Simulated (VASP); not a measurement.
# Lu (P6_3/mmc) in VASP: relaxation of cell and atoms with LDA

Aim: the relaxation of cell and atoms of Lu with LDA.

Program: VASP 6.6.1. These are calculated values, not measurements. Logs are shortened: lines on timing, memory, paths and dates and some standing lists are left out, and cuts for length are marked.

### 1 The cell of the first run

It takes space group P6_3/mmc (No. 194, hexagonal). The conventional cell has a = 3.503 Å, b = 3.503 Å, c = 5.551 Å, α = 90.00°, β = 90.00°, γ = 120.00°. Lu (site symmetry -6m2) has 12 Lu at 3.43 to 3.50 Å within 4.5 Å.

### 2 Relaxation of cell and atoms, LDA

File INCAR:

```
SYSTEM = Lu
  PREC = Accurate
  ENCUT = 600
  EDIFF = 1E-7
  ISMEAR = -1
  SIGMA = 0.05
  LREAL = .False.
  LASPH = .True.
  NELM = 60
  ALGO = Normal
  ISIF = 3
  LWAVE = .False.
  LCHARG = .False.
  GGA = CA
  IBRION = 2
  NSW = 80
  EDIFFG = -0.02
```

File KPOINTS:

```
Automatic mesh
0
Gamma
  14 14 8
  0 0 0
```

File POSCAR:

```
Lu
1.0
    3.5031000000      0.0000000000      0.0000000000
   -1.7515500000      3.0337735900      0.0000000000
    0.0000000000      0.0000000000      5.5509000000
Lu
2
Direct
    0.3333333300      0.6666666700      0.2500000000
    0.6666666700      0.3333333300      0.7500000000
```

Potentials or basis: VASP PAW PBE potentials, release 64 (Lu).

The run is started by

```console
$ cat potpaw_PBE.64/Lu/POTCAR > POTCAR
$ mpirun -np 1 vasp_std > vasp.out
```

OUTCAR:

```text
SYSTEM = Lu
   PREC = Accurate
   ENCUT = 600
   EDIFF = 1E-7
   ISMEAR = -1
   LREAL = .False.
   LASPH = .True.
   NELM = 60
   ISIF = 3
   GGA = CA
   IBRION = 2
   NSW = 80
   EDIFFG = -0.02

 ion  position               nearest neighbor table
   1  0.333  0.667  0.250-   2 3.43   2 3.43   2 3.43   2 3.43   2 3.43   2 3.43
   2  0.667  0.333  0.750-   1 3.43   1 3.43   1 3.43   1 3.43   1 3.43   1 3.43

  LATTYP: Found a hexagonal cell.
 ALAT       =     3.5031000000
 C/A-ratio  =     1.5845679541

  Lattice vectors:

 A1 = (   3.5031000000,   0.0000000000,   0.0000000000)
 A2 = (  -1.7515500000,   3.0337735900,   0.0000000000)
 A3 = (   0.0000000000,   0.0000000000,   5.5509000000)

Analysis of symmetry for initial positions (statically):
=====================================================================
 Subroutine PRICEL returns:
 Original cell was already a primitive cell.

 Routine SETGRP: Setting up the symmetry group for a
 hexagonal supercell.

 Subroutine GETGRP returns: Found 24 space group operations
 (whereof 12 operations were pure point group operations)
 out of a pool of 24 trial point group operations.

The static configuration has the point symmetry D_3d.
 The point group associated with its full space group is D_6h.

Analysis of symmetry for dynamics (positions and initial velocities):
=====================================================================
 Subroutine PRICEL returns:
 Original cell was already a primitive cell.

 Routine SETGRP: Setting up the symmetry group for a
 hexagonal supercell.

 Subroutine GETGRP returns: Found 24 space group operations
 (whereof 12 operations were pure point group operations)
 out of a pool of 24 trial point group operations.

The dynamic configuration has the point symmetry D_3d.
 The point group associated with its full space group is D_6h.

 Subroutine INISYM returns: Found 24 space group operations
 (whereof 12 operations are pure point group operations),
 and found     1 'primitive' translations

----------------------------------------------------------------------------------------

                                     Primitive cell

  volume of cell :      58.9928

  direct lattice vectors                    reciprocal lattice vectors
     3.503100000  0.000000000  0.000000000     0.285461448  0.164811244  0.000000000
    -1.751550000  3.033773590  0.000000000     0.000000000  0.329622488  0.000000000
     0.000000000  0.000000000  5.550900000     0.000000000  0.000000000  0.180150967

  length of vectors
     3.503100000  3.503099998  5.550900000     0.329622488  0.329622488  0.180150967

  position of ions in fractional coordinates (direct lattice)
     0.333333330  0.666666670  0.250000000
     0.666666670  0.333333330  0.750000000

  ion indices of the primitive-cell ions
   primitive index   ion index
                 1           1
                 2           2

----------------------------------------------------------------------------------------

 KPOINTS: Automatic mesh

Automatic generation of k-mesh.
 Grid dimensions read from file:
 generate k-points for:   14   14    8

 Generating k-lattice:

  Cartesian coordinates                     Fractional coordinates (reciprocal lattice)
     0.020390103  0.011772232  0.000000000     0.071428571  0.000000000  0.000000000
     0.000000000  0.023544463  0.000000000     0.000000000  0.071428571  0.000000000
     0.000000000  0.000000000  0.022518871     0.000000000  0.000000000  0.125000000

  Length of vectors
     0.023544463  0.023544463  0.022518871

  Shift w.r.t. Gamma in fractional coordinates (k-lattice)
     0.000000000  0.000000000  0.000000000

 Subroutine IBZKPT returns following result:
 ===========================================

 Found    120 irreducible k-points:

 Following reciprocal coordinates:
            Coordinates               Weight
  0.000000  0.000000  0.000000      1.000000
  0.071429  0.000000  0.000000      6.000000
  0.142857 -0.000000  0.000000      6.000000
  0.214286 -0.000000  0.000000      6.000000
  0.285714  0.000000  0.000000      6.000000
  0.357143  0.000000  0.000000      6.000000
[... 16 lines left out ...]
  0.285714  0.285714  0.000000      6.000000
  0.357143  0.285714  0.000000      6.000000
 [... further k-points ...]
   k-points           NKPTS =    120   k-points in BZ     NKDIM =    120   number of bands    NBANDS=     30
   number of dos      NEDOS =    301   number of ions     NIONS =      2
   total plane-waves  NPLWV =  37632
   dimension x,y,z NGX =    28 NGY =   28 NGZ =   48
   dimension x,y,z NGXF=    56 NGYF=   56 NGZF=   96
   ions per type =               2
   NGX,Y,Z   is equivalent  to a cutoff of  13.29, 13.29, 14.38 a.u.
   NGXF,Y,Z  is equivalent  to a cutoff of  26.58, 26.58, 28.75 a.u.
 SYSTEM =  Lu
   PREC   = accura    normal or accurate (medium, high low for compatibility)
   ISTART =      0    job   : 0-new  1-cont  2-samecut
   ICHARG =      2    charge: 1-file 2-atom 10-const
   ISPIN  =      1    spin polarized calculation?
   LNONCOLLINEAR =      F non collinear calculations
   LSORBIT =      F    spin-orbit coupling
   LASPH  =      T    aspherical Exc in radial PAW
   ENCUT  =  600.0 eV  44.10 Ry    6.64 a.u.   7.00  7.00 11.09*2*pi/ulx,y,z
   NELM   =     60;   NELMIN=  2; NELMDL= -5     # of ELM steps
   EDIFF  = 0.1E-06   stopping-criterion for ELM
   LREAL  =      F    real-space projection
   EDIFFG = -.2E-01   stopping-criterion for IOM
   NSW    =     80    number of steps for IOM
   IBRION =      2    ionic relax: 0-MD 1-quasi-New 2-CG
   NFREE  =      1    steps in history (QN), initial steepest desc. (CG)
   ISIF   =      3    stress and relaxation
   ISYM   =      2    0-nonsym 1-usesym 2-fastsym
   POTIM  = 0.5000    time-step for ionic-motion
   TEBEG  =    0.0;   TEEND  =   0.0 temperature during run
   PSTRESS=    0.0 pullay stress
   NELECT =      50.0000    total number of electrons
   NUPDOWN=      -1.0000    fix difference up-down
   EMIN   =  10.00;   EMAX   =-10.00  energy-range for DOS
   EFERMI =   0.00;   METHOD = LEGACY
   ISMEAR =    -1;   SIGMA  =   0.05  broadening in eV -4-tet -1-fermi 0-gaus
   EFERMI_NEDOS =   21; number of points for ismear=-14 and -15
   IALGO  =     38    algorithm
   IMIX   =      4    mixing-type and parameters
     AMIX     =   0.40;   BMIX     =  1.00
     AMIX_MAG =   1.60;   BMIX_MAG =  1.00
  volume/ion in A,a.u.               =      29.50       199.05
  Fermi-wavevector in a.u.,A,eV,Ry     =   1.549287  2.927727 32.657919  2.400289
  Thomas-Fermi vector in A             =   2.654115
   LORBIT       =      0    0 simple, 1 ext, 2 COOP (PROOUT), +10 PAW based schemes
   GGA     = CA    functional components
   LHFCALC =     F    Hartree Fock is set to
   AEXX    =    0.0000 exact exchange contribution
   IVDW    =     0    specifies the selected vdW correction
   LEPSILON=     F    determine dielectric tensor
   LRPA    =     F    only Hartree local field effects (RPA)
 conjugate gradient relaxation of ions
 non-spin polarized calculation
  energy-cutoff  :      600.00
  volume of cell :       58.99
 maximum number of plane-waves:      1988
 NGX is ok and might be reduce to    28

--------------------------------------- Ionic step        1  -------------------------------------------

 number of electron      50.0000005 magnetization

 Free energy of the ion-electron system (eV)
  ---------------------------------------------------
  ext. energy  EPLUGINS =         0.00000000
  ---------------------------------------------------
  free energy    TOTEN  =       -10.27438074 eV

  energy without entropy =      -10.24609034  energy(sigma->0) =      -10.26023554

------------------------ aborting loop because EDIFF is reached ----------------------------------------

  FORCE on cell =-STRESS in cart. coord.  units (eV):
  Direction    XX          YY          ZZ          XY          YZ          ZX
  --------------------------------------------------------------------------------------
  -------------------------------------------------------------------------------------
  Total       -1.8226439     -1.8226439     -2.3390214      0.0000000      0.0000000      0.0000000
  in kB      -49.5009231    -49.5009230    -63.5251453      0.0000000      0.0000000      0.0000000
  external PRESSURE =     -54.1756638 kB  Pullay stress =       0.0000000 kB

 VOLUME and BASIS-vectors are now :
 -----------------------------------------------------------------------------
  energy-cutoff  :      600.00
  volume of cell :       58.99
      direct lattice vectors                 reciprocal lattice vectors
     3.503100000  0.000000000  0.000000000     0.285461448  0.164811244  0.000000000
    -1.751550000  3.033773590  0.000000000     0.000000000  0.329622488  0.000000000
     0.000000000  0.000000000  5.550900000     0.000000000  0.000000000  0.180150967
[... 145 lines left out ...]
 POSITION                                       TOTAL-FORCE (eV/Angst)
 -----------------------------------------------------------------------------------
     -0.00000      1.95319      1.31590        -0.000000     -0.000000      0.000000
      1.69151      0.97660      3.94771         0.000000      0.000000      0.000000
 -----------------------------------------------------------------------------------
    total drift:                               -0.000014      0.000008     -0.000000

  FREE ENERGIE OF THE ION-ELECTRON SYSTEM (eV)
  ---------------------------------------------------
  free  energy   TOTEN  =       -10.4018839251 eV

  energy  without entropy=      -10.3790160371  energy(sigma->0) =      -10.39044998

--------------------------------------- Ionic step        6  -------------------------------------------

 number of electron      50.0000003 magnetization

 Free energy of the ion-electron system (eV)
  ---------------------------------------------------
  ext. energy  EPLUGINS =         0.00000000
  ---------------------------------------------------
  free energy    TOTEN  =       -10.40201787 eV

  energy without entropy =      -10.37936466  energy(sigma->0) =      -10.39069127

 E-fermi :   2.3458     XC(G=0): -11.5335

 val. band max:        2.3425044779   @ k =   0.3571   0.1429   0.2500
 cond. band min:       2.3594380843   @ k =   0.2143   0.0714   0.3750
 fundamental gap:      0.0169336064
 Fermi energy:         2.3458489370

 k-point     1 :       0.0000    0.0000    0.0000
  band No.  band energies     occupation
      1     -53.3316      2.00000
      2     -53.2680      2.00000
      3     -24.6316      2.00000
      4     -23.9978      2.00000
      5     -23.9978      2.00000
      6     -23.8705      2.00000
[... 781 lines left out ...]
     29       5.2712      0.00000
     30       7.8996      0.00000

 [... further k-points ...]

------------------------ aborting loop because EDIFF is reached ----------------------------------------

  FORCE on cell =-STRESS in cart. coord.  units (eV):
  Direction    XX          YY          ZZ          XY          YZ          ZX
  --------------------------------------------------------------------------------------
  -------------------------------------------------------------------------------------
  Total        0.0174485      0.0174485      0.0166698      0.0000000      0.0000000      0.0000000
  in kB        0.5357348      0.5357348      0.5118263      0.0000000      0.0000000      0.0000000
  external PRESSURE =       0.5277653 kB  Pullay stress =       0.0000000 kB

 VOLUME and BASIS-vectors are now :
 -----------------------------------------------------------------------------
  energy-cutoff  :      600.00
  volume of cell :       52.18
      direct lattice vectors                 reciprocal lattice vectors
     3.387496606  0.000000000  0.000000000     0.295203248  0.170435675 -0.000000000
    -1.693748303  2.933658114  0.000000000     0.000000000  0.340871349  0.000000000
     0.000000000  0.000000000  5.250864271    -0.000000000 -0.000000000  0.190444839

 POSITION                                       TOTAL-FORCE (eV/Angst)
 -----------------------------------------------------------------------------------
     -0.00000      1.95577      1.31272         0.000000      0.000000      0.000000
      1.69375      0.97789      3.93815        -0.000000      0.000000      0.000000
 -----------------------------------------------------------------------------------
    total drift:                               -0.000014      0.000008     -0.000000

  FREE ENERGIE OF THE ION-ELECTRON SYSTEM (eV)
  ---------------------------------------------------
  free  energy   TOTEN  =       -10.4020178747 eV

  energy  without entropy=      -10.3793646614  energy(sigma->0) =      -10.39069127

 reached required accuracy - stopping structural energy minimisation
```

Run time: 33 min. Hardware: 1 thread of Intel Xeon 8259CL, shared host; peak memory 0.34 GiB.

What came out:

```
Free energy                           : -10.4020 eV
Relaxed volume                        : 26.09 Å³/atom
Relaxed cell                          : a = 3.387 Å, b = 3.387 Å, c = 5.251 Å, α = 90.00°, β = 90.00°, γ = 120.00°
Space group after relaxing (to 0.1 Å) : P6_3/mmc (No. 194)
Energy gained by relaxing             : 63.8 meV/atom
Ionic steps                           : 6
Pressure after relaxing               : 0.1 GPa
Band gap on the k mesh                : zero (bands 25 and 26 overlap by 1.89 eV)
```

The path:
| step | energy change (eV) | largest force (eV/Å) | pressure (GPa) | volume (Å³) |
| --- | --- | --- | --- | --- |
| 1 | 0.0000 | 0.0000 | -5.42 | 58.99 |
| 2 | -0.1202 | 0.0000 | 1.75 | 50.88 |
| 3 | -0.1265 | 0.0000 | 0.02 | 52.28 |
| 4 | -0.1265 | 0.0000 | 0.14 | 52.15 |
| 5 | -0.1275 | 0.0000 | 0.07 | 52.17 |
| 6 | -0.1276 | 0.0000 | 0.05 | 52.18 |

Final structure:
```
CELL_PARAMETERS angstrom
3.38750 0.00000 0.00000
-1.69375 2.93366 0.00000
0.00000 0.00000 5.25086
ATOMIC_POSITIONS crystal
Lu 0.33333 0.66667 0.25000
Lu 0.66667 0.33333 0.75000
```

Caveat: the PAW data sets were made with another functional, which shifts forces and pressure a little; spin-orbit coupling is left out, which moves the levels of the heavy elements. LDA usually gives volumes a few per cent too small.
